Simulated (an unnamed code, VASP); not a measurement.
**Two plane-wave programs on Ta**

```
CELL_PARAMETERS angstrom
2.71466 0.00000 0.00000
0.00000 2.71466 0.00000
0.00000 0.00000 29.03899
ATOMIC_POSITIONS crystal
Ta 0.50000 0.50000 0.32068
Ta 0.50000 0.50000 0.23030
```

Alike in both runs: functional PBE; k mesh 20 × 20 × 1; occupations gaussian, width 0.1 eV; no spin polarisation.

The unnamed code relaxed the structure, and its values are those at the end. VASP's run is a single point on that final structure, the one shown.

|  | VASP | unnamed code |
| --- | --- | --- |
| version | VASP 6.6.1 | unnamed code |
| potentials or method | VASP PAW PBE potentials, release 64 (Ta_pv) | scalar-relativistic, plane waves, PAW |
| plane-wave cutoff (eV) | 520 | 420 |
| valence electrons in the cell | 22 | 26 |

|  | VASP | unnamed code | unnamed code less VASP |
| --- | --- | --- | --- |
| gap on the k mesh at the Fermi level (eV) | none | none | - |
| rms of the force components (eV/Å) | 0.004 | 0.003 | -0.0007 |

A gap of «none» marks a metal or a gap that the smearing closes. VASP's potentials hold 22 valence electrons a cell and the unnamed code's 26, so a difference there can come from the potentials and not from the codes. The unnamed code's warnings: slab cell height set.

Neither program's run includes spin-orbit coupling.

Run times:

- unnamed code: 35 s of wall time on 1 thread of an AMD EPYC 9R14 (Zen 4), started by `dft run input.yaml --threads 1 --pin off --max-ram 2048MiB --backend cpu --events-out ev --progress --plain --runs-dir out`.

Each run was timed once on a shared host, so it is rough. The unnamed code's time covers its whole relaxation, of 4 steps. The unnamed code was a development build.
